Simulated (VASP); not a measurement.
# Ga2AsP (R3m) in VASP: single point with PBEsol

Aim: the single point of Ga2AsP with PBEsol.

Everything below comes from runs of VASP 6.6.1. Logs are shortened: lines on timing, memory, paths and dates and some standing lists are left out, and cuts for length are marked.

### 1 The cell of the first run

Symmetry: R3m, No. 160, trigonal system. Conventional cell: a = 3.960 Å, b = 3.960 Å, c = 19.402 Å, α = 90.00°, β = 90.00°, γ = 120.00°. Within 3.2 Å of Ga (site symmetry 3m) lie 3 As at 2.43 Å and 1 P at 2.43 Å. Within 3.2 Å of Ga (site symmetry 3m) lie 1 As at 2.43 Å and 3 P at 2.43 Å. Within 3.2 Å of As (site symmetry 3m) lie 4 Ga at 2.43 Å. Within 3.2 Å of P (site symmetry 3m) lie 4 Ga at 2.43 Å.

### 2 Single point, PBEsol

Input file INCAR:

```
SYSTEM = Ga2AsP
ALGO = Normal ; EDIFF = 1E-6
ENCUT = 500 ; GGA = PS
GGA_COMPAT = .False. ; ISIF = 2
ISMEAR = 0 ; LASPH = .True.
LCHARG = .False. ; LREAL = .False.
LWAVE = .False. ; NBANDS = 26
NELM = 120 ; PREC = Accurate
SIGMA = 0.1
```

Input file KPOINTS:

```
k-points
0
Gamma
  6 6 6
  0 0 0
```

Input file POSCAR:

```
Ga2AsP
1.0
    0.0000000000     -2.8004517700     -2.8004517700
   -2.8004517700      0.0000000000     -2.8004517700
    2.8004517700      2.8004517700     -5.6009035400
Ga As P
2 1 1
Direct
    0.5000000000      0.5000000000      0.5000000000
    0.0000000000      0.0000000000      0.0000000000
    0.8750000000      0.8750000000      0.3750000000
    0.3750000000      0.3750000000      0.8750000000
```

Potentials or basis: VASP PAW PBE potentials, release 64 (Ga_d, As, P).

On the command line:

```console
cat potpaw_PBE.64/Ga_d/POTCAR potpaw_PBE.64/As/POTCAR potpaw_PBE.64/P/POTCAR > POTCAR
mpirun -np 1 vasp_std > vasp.out
```

OUTCAR:

```text
SYSTEM = Ga2AsP
   EDIFF = 1E-6
   ENCUT = 500
   GGA = PS
   ISIF = 2
   ISMEAR = 0
   LASPH = .True.
   LREAL = .False.
   NELM = 120
   PREC = Accurate

 ion  position               nearest neighbor table
   1  0.500  0.500  0.500-   3 2.43   4 2.43   3 2.43   3 2.43
   2  0.000  0.000  0.000-   3 2.43   4 2.43   4 2.43   4 2.43
   3  0.875  0.875  0.375-   1 2.43   1 2.43   1 2.43   2 2.43
   4  0.375  0.375  0.875-   2 2.43   2 2.43   1 2.43   2 2.43

  LATTYP: Found a trigonal (rhomboedric) cell.
 ALAT       =     6.8596778858
 COS(alpha) =     0.8333333333

  Lattice vectors:

 A1 = (   2.8004517700,   5.6009035400,  -2.8004517700)
 A2 = (   5.6009035400,   2.8004517700,  -2.8004517700)
 A3 = (   2.8004517700,   2.8004517700,  -5.6009035400)

Analysis of symmetry for initial positions (statically):
=====================================================================
 Subroutine PRICEL returns:
 Original cell was already a primitive cell.

 Routine SETGRP: Setting up the symmetry group for a
 trigonal (rhombohedral) supercell.

 Subroutine GETGRP returns: Found  6 space group operations
 (whereof  6 operations were pure point group operations)
 out of a pool of 12 trial point group operations.

The static configuration has the point symmetry C_3v.

Analysis of symmetry for dynamics (positions and initial velocities):
=====================================================================
 Subroutine PRICEL returns:
 Original cell was already a primitive cell.

 Routine SETGRP: Setting up the symmetry group for a
 trigonal (rhombohedral) supercell.

 Subroutine GETGRP returns: Found  6 space group operations
 (whereof  6 operations were pure point group operations)
 out of a pool of 12 trial point group operations.

The dynamic configuration has the point symmetry C_3v.

 Subroutine INISYM returns: Found  6 space group operations
 (whereof  6 operations are pure point group operations),
 and found     1 'primitive' translations

----------------------------------------------------------------------------------------

                                     Primitive cell

  volume of cell :      87.8505

  direct lattice vectors                    reciprocal lattice vectors
     0.000000000 -2.800451770 -2.800451770     0.089271311 -0.267813932 -0.089271311
    -2.800451770  0.000000000 -2.800451770    -0.267813932  0.089271311 -0.089271311
[... 82 lines left out ...]
   ICHARG =      2    charge: 1-file 2-atom 10-const
   ISPIN  =      1    spin polarized calculation?
   LNONCOLLINEAR =      F non collinear calculations
   LSORBIT =      F    spin-orbit coupling
   LASPH  =      T    aspherical Exc in radial PAW
   ENCUT  =  500.0 eV  36.75 Ry    6.06 a.u.   7.22  7.22 12.51*2*pi/ulx,y,z
   NELM   =    120;   NELMIN=  2; NELMDL= -5     # of ELM steps
   EDIFF  = 0.1E-05   stopping-criterion for ELM
   LREAL  =      F    real-space projection
   EDIFFG = 0.1E-04   stopping-criterion for IOM
   NSW    =      0    number of steps for IOM
   IBRION =     -1    ionic relax: 0-MD 1-quasi-New 2-CG
   NFREE  =      0    steps in history (QN), initial steepest desc. (CG)
   ISIF   =      2    stress and relaxation
   ISYM   =      2    0-nonsym 1-usesym 2-fastsym
   POTIM  = 0.5000    time-step for ionic-motion
   TEBEG  =    0.0;   TEEND  =   0.0 temperature during run
   PSTRESS=    0.0 pullay stress
   NELECT =      36.0000    total number of electrons
   NUPDOWN=      -1.0000    fix difference up-down
   EMIN   =  10.00;   EMAX   =-10.00  energy-range for DOS
   EFERMI =   0.00;   METHOD = LEGACY
   ISMEAR =     0;   SIGMA  =   0.10  broadening in eV -4-tet -1-fermi 0-gaus
   EFERMI_NEDOS =   21; number of points for ismear=-14 and -15
   IALGO  =     38    algorithm
   IMIX   =      4    mixing-type and parameters
     AMIX     =   0.40;   BMIX     =  1.00
     AMIX_MAG =   1.60;   BMIX_MAG =  1.00
  volume/ion in A,a.u.               =      21.96       148.21
  Fermi-wavevector in a.u.,A,eV,Ry     =   1.215983  2.297875 20.117780  1.478615
  Thomas-Fermi vector in A             =   2.351352
   LORBIT       =      0    0 simple, 1 ext, 2 COOP (PROOUT), +10 PAW based schemes
   GGA     = PS    functional components
   LHFCALC =     F    Hartree Fock is set to
   AEXX    =    0.0000 exact exchange contribution
   IVDW    =     0    specifies the selected vdW correction
   LEPSILON=     F    determine dielectric tensor
   LRPA    =     F    only Hartree local field effects (RPA)
 non-spin polarized calculation
 Gauss-broadening in eV      SIGMA  =   0.10
  energy-cutoff  :      500.00
  volume of cell :       87.85
 maximum number of plane-waves:      2250
 NGX is ok and might be reduce to    30
   NGX = 15   NGY = 15   NGZ = 25

 number of electron      36.0000019 magnetization

 Free energy of the ion-electron system (eV)
  ---------------------------------------------------
  ext. energy  EPLUGINS =         0.00000000
  ---------------------------------------------------
  free energy    TOTEN  =       -18.90895911 eV

  energy without entropy =      -18.90895911  energy(sigma->0) =      -18.90895911

 E-fermi :   4.3854     XC(G=0):  -9.7769

 val. band max:        3.9354003414   @ k =   0.0000   0.0000   0.0000
 cond. band min:       4.8023325486   @ k =   0.0000   0.0000   0.0000
 fundamental gap:      0.8669322072
 Fermi energy:         4.3853780458

 k-point     1 :       0.0000    0.0000    0.0000
  band No.  band energies     occupation
      1     -10.7851      2.00000
      2     -10.7249      2.00000
      3     -10.7249      2.00000
      4     -10.7030      2.00000
      5     -10.6663      2.00000
      6     -10.6663      2.00000
[... 685 lines left out ...]
     25      11.9274      0.00000
     26      12.2334      0.00000

 [... further k-points ...]
[... 5 lines left out ...]
  --------------------------------------------------------------------------------------
  -------------------------------------------------------------------------------------
  Total       -1.0237164     -1.0237164     -1.0237164     -0.0374754      0.0374754      0.0374754
  in kB      -18.6700703    -18.6700703    -18.6700703     -0.6834594      0.6834594      0.6834594
  external PRESSURE =     -18.6700703 kB  Pullay stress =       0.0000000 kB

 VOLUME and BASIS-vectors are now :
 -----------------------------------------------------------------------------
  energy-cutoff  :      500.00
  volume of cell :       87.85
      direct lattice vectors                 reciprocal lattice vectors
     0.000000000 -2.800451770 -2.800451770     0.089271311 -0.267813932 -0.089271311
    -2.800451770  0.000000000 -2.800451770    -0.267813932  0.089271311 -0.089271311
     2.800451770  2.800451770 -5.600903540     0.089271311  0.089271311 -0.089271311

 POSITION                                       TOTAL-FORCE (eV/Angst)
 -----------------------------------------------------------------------------------
      0.00000      0.00000     -5.60090         0.345961      0.345961     -0.345961
      0.00000      0.00000      0.00000        -0.349914     -0.349914      0.349914
     -1.40023     -1.40023     -7.00113         0.027197      0.027197     -0.027197
      1.40023      1.40023     -7.00113        -0.023244     -0.023244      0.023244
 -----------------------------------------------------------------------------------
    total drift:                                0.000088      0.000088     -0.000092

  FREE ENERGIE OF THE ION-ELECTRON SYSTEM (eV)
  ---------------------------------------------------
  free  energy   TOTEN  =       -18.9089591114 eV

  energy  without entropy=      -18.9089591114  energy(sigma->0) =      -18.90895911
```

OSZICAR:

```text
N       E                     dE             d eps       ncg     rms          rms(c)
DAV:   1     0.229943815026E+03    0.22994E+03   -0.16942E+04  1730   0.193E+03
DAV:   2     0.833300121971E+01   -0.22161E+03   -0.21331E+03  1786   0.419E+02
DAV:   3    -0.185250141836E+02   -0.26858E+02   -0.26540E+02  2094   0.119E+02
DAV:   4    -0.193557023940E+02   -0.83069E+00   -0.82811E+00  1930   0.219E+01
DAV:   5    -0.193761632439E+02   -0.20461E-01   -0.20446E-01  2180   0.315E+00    0.485E+00
DAV:   6    -0.189736092317E+02    0.40255E+00   -0.63630E-01  2392   0.123E+01    0.280E+00
DAV:   7    -0.189122177634E+02    0.61391E-01   -0.26249E-01  2026   0.310E+00    0.103E+00
DAV:   8    -0.189089574051E+02    0.32604E-02   -0.46019E-02  2064   0.265E+00    0.174E-01
DAV:   9    -0.189088086230E+02    0.14878E-03   -0.53622E-03  2246   0.116E+00    0.780E-02
DAV:  10    -0.189088771910E+02   -0.68568E-04   -0.61621E-04  1976   0.210E-01    0.381E-02
DAV:  11    -0.189089566361E+02   -0.79445E-04   -0.11335E-04  2100   0.156E-01    0.151E-02
DAV:  12    -0.189089567641E+02   -0.12800E-06   -0.20350E-05  2084   0.863E-02    0.881E-03
DAV:  13    -0.189089590817E+02   -0.23176E-05   -0.63265E-06  2042   0.207E-02    0.179E-03
DAV:  14    -0.189089591114E+02   -0.29670E-07   -0.41866E-07  1102   0.172E-02
   1 F= -.18908959E+02 E0= -.18908959E+02  d E =-.826316E-11
```

Wall time 72 s (1 thread of Intel Xeon 8481C, shared host); peak memory 0.24 GiB.

What came out:

* Free energy: -18.9090 eV
* Pressure: -1.9 GPa
* Largest force: 0.606 eV/Å
* Band gap on the k mesh: 0.87 eV

Forces in eV/Å, atoms in the order of the input:
```
Ga   0.346  0.346 -0.346
Ga  -0.350 -0.350  0.350
As   0.027  0.027 -0.027
P   -0.023 -0.023  0.023
```

Stress tensor (GPa, compression positive):
```
-1.87 -0.07  0.07
-0.07 -1.87  0.07
 0.07  0.07 -1.87
```

Levels at points of the mesh, in eV from the valence-band top:
| k point | band 16 | band 17 | band 18 | band 19 | band 20 | band 21 |
| --- | --- | --- | --- | --- | --- | --- |
| (0.00, 0.00, 0.00) | -0.02 | 0.00 | 0.00 | 0.87 | 1.17 | 3.74 |
| (0.50, 0.00, 0.00) | -3.18 | -2.02 | -1.98 | 2.17 | 2.28 | 4.63 |
| (0.50, 0.50, 0.00) | -2.63 | -1.12 | -1.11 | 1.16 | 1.47 | 1.65 |
| (0.00, 0.00, 0.50) | -0.77 | -0.56 | -0.56 | 1.59 | 1.65 | 4.48 |

Caveat: the PAW data sets were made with another functional, which shifts forces and pressure a little.
